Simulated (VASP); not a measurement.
# SnO (P2_1/m) in VASP: single point with PBE+D3(BJ)

Aim: the single point of SnO with PBE+D3(BJ).

Program: VASP 6.6.1. These are calculated values, not measurements. Logs are shortened: lines on timing, memory, paths and dates and some standing lists are left out, and cuts for length are marked.

## 1. The cell of the first run

The structure is monoclinic, space group P2_1/m (No. 11). The conventional cell has a = 3.802 Å, b = 3.802 Å, c = 4.836 Å, α = 90.00°, β = 90.00°, γ = 90.00°. Within 2.9 Å of Sn (site symmetry m) lie 4 O at 2.21 to 2.23 Å. O (site symmetry m) has 4 Sn at 2.21 to 2.23 Å and 4 O at 2.68 to 2.69 Å within 2.9 Å.

## 2. Single point, PBE+D3(BJ) (atoms displaced along a vibrational mode)

Input file INCAR:

```
PREC = Accurate
ENCUT = 520
EDIFF = 1E-7
ISMEAR = 0
SIGMA = 0.15
LREAL = F
LASPH = T
NELM = 80
ALGO = Normal
ISIF = 2
LWAVE = F
LCHARG = F
GGA = PE
IVDW = 12
NBANDS = 28
```

Input file KPOINTS:

```
regular mesh
0
Gamma
  12 12 10
```

Input file POSCAR:

```
SnO
1.0
    3.8020000000      0.0000000000      0.0000000000
    0.0000000000      3.8020000000      0.0000000000
    0.0000000000      0.0000000000      4.8360000000
Sn O
2 2
Direct
    0.0000000000      0.5039452920      0.2385000000
    0.5000000000     -0.0039452920      0.7615000000
    0.0000000000      0.0007138422      0.0000000000
    0.5000000000      0.4992861578      0.0000000000
```

Potentials or basis: VASP PAW PBE potentials, release 64 (Sn_d, O).

Started as:

```console
> cat potpaw_PBE.64/Sn_d/POTCAR potpaw_PBE.64/O/POTCAR > POTCAR
> mpirun -np 1 vasp_std > vasp.out
```

OUTCAR:

```text
PREC = Accurate
   ENCUT = 520
   EDIFF = 1E-7
   ISMEAR = 0
   LREAL = F
   LASPH = T
   NELM = 80
   ISIF = 2
   GGA = PE
   IVDW = 12
 IVDW          = 12

 ion  position               nearest neighbor table
   1  0.000  0.504  0.239-   3 2.21   4 2.22   4 2.22   3 2.23   2 3.53   2 3.53   2 3.56   2 3.56
                             2 3.68   2 3.68   2 3.71   2 3.71
   2  0.500  0.996  0.761-   4 2.21   3 2.22   3 2.22   4 2.23   1 3.53   1 3.53   1 3.56   1 3.56
                             1 3.68   1 3.68   1 3.71   1 3.71
   3  0.000  0.001  0.000-   1 2.21   2 2.22   2 2.22   1 2.23
   4  0.500  0.499  0.000-   2 2.21   1 2.22   1 2.22   2 2.23

  LATTYP: Found a simple tetragonal cell.
 ALAT       =     3.8020000000
 C/A-ratio  =     1.2719621252

  Lattice vectors:

 A1 = (   3.8020000000,   0.0000000000,   0.0000000000)
 A2 = (   0.0000000000,   3.8020000000,   0.0000000000)
 A3 = (   0.0000000000,   0.0000000000,   4.8360000000)

Analysis of symmetry for initial positions (statically):
=====================================================================
 Subroutine PRICEL returns:
 Original cell was already a primitive cell.

 Routine SETGRP: Setting up the symmetry group for a
 simple tetragonal supercell.

 Subroutine GETGRP returns: Found  4 space group operations
 (whereof  2 operations were pure point group operations)
 out of a pool of 16 trial point group operations.

The static configuration has the point symmetry C_1h.
 The point group associated with its full space group is C_2h.

Analysis of symmetry for dynamics (positions and initial velocities):
=====================================================================
 Subroutine PRICEL returns:
 Original cell was already a primitive cell.

 Routine SETGRP: Setting up the symmetry group for a
 simple tetragonal supercell.

 Subroutine GETGRP returns: Found  4 space group operations
 (whereof  2 operations were pure point group operations)
 out of a pool of 16 trial point group operations.

The dynamic configuration has the point symmetry C_1h.
 The point group associated with its full space group is C_2h.

 Subroutine INISYM returns: Found  4 space group operations
 (whereof  2 operations are pure point group operations),
 and found     1 'primitive' translations

----------------------------------------------------------------------------------------

[... 95 lines left out ...]
   NELM   =     80;   NELMIN=  2; NELMDL= -5     # of ELM steps
   EDIFF  = 0.1E-06   stopping-criterion for ELM
   LREAL  =      F    real-space projection
   EDIFFG = 0.1E-05   stopping-criterion for IOM
   NSW    =      0    number of steps for IOM
   IBRION =     -1    ionic relax: 0-MD 1-quasi-New 2-CG
   NFREE  =      0    steps in history (QN), initial steepest desc. (CG)
   ISIF   =      2    stress and relaxation
   ISYM   =      2    0-nonsym 1-usesym 2-fastsym
   POTIM  = 0.5000    time-step for ionic-motion
   TEBEG  =    0.0;   TEEND  =   0.0 temperature during run
   PSTRESS=    0.0 pullay stress
   NELECT =      40.0000    total number of electrons
   NUPDOWN=      -1.0000    fix difference up-down
   EMIN   =  10.00;   EMAX   =-10.00  energy-range for DOS
   EFERMI =   0.00;   METHOD = LEGACY
   ISMEAR =     0;   SIGMA  =   0.15  broadening in eV -4-tet -1-fermi 0-gaus
   EFERMI_NEDOS =   21; number of points for ismear=-14 and -15
   IALGO  =     38    algorithm
   IMIX   =      4    mixing-type and parameters
     AMIX     =   0.40;   BMIX     =  1.00
     AMIX_MAG =   1.60;   BMIX_MAG =  1.00
  volume/ion in A,a.u.               =      17.48       117.94
  Fermi-wavevector in a.u.,A,eV,Ry     =   1.359121  2.568365 25.132801  1.847209
  Thomas-Fermi vector in A             =   2.485896
   LORBIT       =      0    0 simple, 1 ext, 2 COOP (PROOUT), +10 PAW based schemes
   GGA     = PE    functional components
   LHFCALC =     F    Hartree Fock is set to
   AEXX    =    0.0000 exact exchange contribution
   IVDW    =    12    specifies the selected vdW correction
   LEPSILON=     F    determine dielectric tensor
   LRPA    =     F    only Hartree local field effects (RPA)
 non-spin polarized calculation
 Gauss-broadening in eV      SIGMA  =   0.15
  energy-cutoff  :      520.00
  volume of cell :       69.91
 maximum number of plane-waves:      1904
   NGX = 15   NGY = 15   NGZ = 17

 number of electron      39.9999993 magnetization

 Free energy of the ion-electron system (eV)
  ---------------------------------------------------
  ext. energy  EPLUGINS =         0.00000000
  ---------------------------------------------------
  free energy    TOTEN  =       -22.66871075 eV

  energy without entropy =      -22.66766044  energy(sigma->0) =      -22.66818560

 E-fermi :   7.3398     XC(G=0): -10.2684

 val. band max:        7.2655114997   @ k =   0.5000   0.5000   0.0000
 cond. band min:       7.4166919666   @ k =   0.5000   0.5000   0.1000
 fundamental gap:      0.1511804670
 Fermi energy:         7.3397973347

 k-point     1 :       0.0000    0.0000    0.0000
  band No.  band energies     occupation
      1     -14.8275      2.00000
      2     -14.3870      2.00000
      3     -14.3862      2.00000
      4     -14.3843      2.00000
      5     -14.3417      2.00000
      6     -14.3328      2.00000
[... 733 lines left out ...]
     27      15.6608      0.00000
     28      15.6701      0.00000

 [... further k-points ...]

------------------------ aborting loop because EDIFF is reached ----------------------------------------

 Edisp (eV)   -0.94090

 E8    (eV) :    -0.4081

  FORCE on cell =-STRESS in cart. coord.  units (eV):
  Direction    XX          YY          ZZ          XY          YZ          ZX
  --------------------------------------------------------------------------------------
  -------------------------------------------------------------------------------------
  Total       1.16689     1.17366     0.65528     0.00000    -0.16009     0.00000
  in kB      26.74415    26.89945    15.01863     0.00000    -3.66924     0.00000
  external pressure =       22.89 kB  Pullay stress =        0.00 kB

 VOLUME and BASIS-vectors are now :
 -----------------------------------------------------------------------------
  energy-cutoff  :      520.00
  volume of cell :       69.91
      direct lattice vectors                 reciprocal lattice vectors
     3.802000000  0.000000000  0.000000000     0.263019463  0.000000000  0.000000000
     0.000000000  3.802000000  0.000000000     0.000000000  0.263019463  0.000000000
     0.000000000  0.000000000  4.836000000     0.000000000  0.000000000  0.206782465

 POSITION                                       TOTAL-FORCE (eV/Angst)
 -----------------------------------------------------------------------------------
      0.00000      1.91600      1.15339         0.000000     -0.088444      0.454375
      1.90100      3.78700      3.68261         0.000000      0.088444     -0.454375
      0.00000      0.00271      0.00000         0.000000      0.000424     -0.001738
      1.90100      1.89829      0.00000         0.000000     -0.000424      0.001738
 -----------------------------------------------------------------------------------
    total drift:                                0.000000     -0.000000      0.000000

  FREE ENERGIE OF THE ION-ELECTRON SYSTEM (eV)
  ---------------------------------------------------
  free  energy   TOTEN  =       -23.6096109267 eV

  energy  without entropy=      -23.6085606198  energy(sigma->0) =      -23.60908577
```

OSZICAR:

```text
N       E                     dE             d eps       ncg     rms          rms(c)
DAV:   1     0.418591168553E+03    0.41859E+03   -0.19944E+04 25024   0.219E+03
DAV:   2     0.367546379066E+02   -0.38184E+03   -0.36686E+03 25252   0.540E+02
DAV:   3    -0.234452204765E+02   -0.60200E+02   -0.59024E+02 27708   0.180E+02
DAV:   4    -0.262951595519E+02   -0.28499E+01   -0.28365E+01 27872   0.419E+01
DAV:   5    -0.263619689102E+02   -0.66809E-01   -0.66802E-01 26640   0.695E+00    0.117E+01
DAV:   6    -0.226891163598E+02    0.36729E+01   -0.16596E+01 39372   0.447E+01    0.492E+00
DAV:   7    -0.226873733822E+02    0.17430E-02   -0.20138E+00 28964   0.858E+00    0.248E+00
DAV:   8    -0.226754795418E+02    0.11894E-01   -0.28197E-01 32000   0.366E+00    0.811E-01
DAV:   9    -0.226677640631E+02    0.77155E-02   -0.47233E-02 38668   0.229E+00    0.235E-01
DAV:  10    -0.226690003793E+02   -0.12363E-02   -0.70929E-03 32916   0.765E-01    0.136E-01
DAV:  11    -0.226686832865E+02    0.31709E-03   -0.18215E-03 36856   0.405E-01    0.210E-02
DAV:  12    -0.226687205264E+02   -0.37240E-04   -0.27491E-04 25304   0.931E-02    0.345E-02
DAV:  13    -0.226687108561E+02    0.96703E-05   -0.37405E-05 35712   0.579E-02    0.451E-03
DAV:  14    -0.226687106656E+02    0.19052E-06   -0.50984E-06 29568   0.132E-02    0.364E-03
DAV:  15    -0.226687107512E+02   -0.85594E-07   -0.14242E-07 19968   0.299E-03
   1 F= -.23609611E+02 E0= -.23609086E+02  d E =-.105031E-02
```

It took 5.8 min on 1 thread of Intel Xeon 6975P-C (Granite Rapids), shared host; peak memory 0.71 GiB.

Results:

```
Free energy                : -23.6096 eV
Pressure                   : 2.3 GPa
Largest force              : 0.463 eV/Å
Band gap on the k mesh     : 0.03 eV (least direct gap 1.96 eV)
Dispersion energy per atom : -0.235 eV
```

Forces on the atoms (eV/Å):
```
Sn   0.000 -0.088  0.454
Sn   0.000  0.088 -0.454
O    0.000  0.000 -0.002
O    0.000  0.000  0.002
```

Stress tensor (GPa, compression positive):
```
 2.67  0.00  0.00
 0.00  2.69 -0.37
 0.00 -0.37  1.50
```

Levels at points of the mesh, in eV from the valence-band top:
```tsv
k point	band 18	band 19	band 20	band 21	band 22	band 23
(0.00, 0.00, 0.00)	-3.22	-3.22	0.00	2.09	4.37	4.64
(0.50, 0.00, 0.00)	-4.90	-2.77	-2.77	3.17	3.17	5.89
(0.00, 0.50, 0.00)	-4.89	-2.80	-2.73	3.16	3.19	5.86
(0.50, 0.50, 0.00)	-2.56	-1.93	-1.93	0.03	0.03	4.43
(0.00, 0.00, 0.50)	-3.24	-3.13	-2.28	1.69	2.92	2.92
(0.50, 0.00, 0.50)	-4.86	-1.79	-1.79	2.56	2.56	5.40
(0.00, 0.50, 0.50)	-4.86	-1.81	-1.77	2.56	2.56	5.34
(0.50, 0.50, 0.50)	-2.73	-2.56	-2.56	2.29	2.29	4.03
```

Caveat: the cell differs from its parent crystal (atoms displaced along a vibrational mode); the smearing spreads over this small gap; semilocal functionals underestimate gaps, and a narrow one can read as zero; spin-orbit coupling is left out, which moves the levels of the heavy elements.

The gap in the log of VASP goes by the Fermi energy; the results here count the filled bands.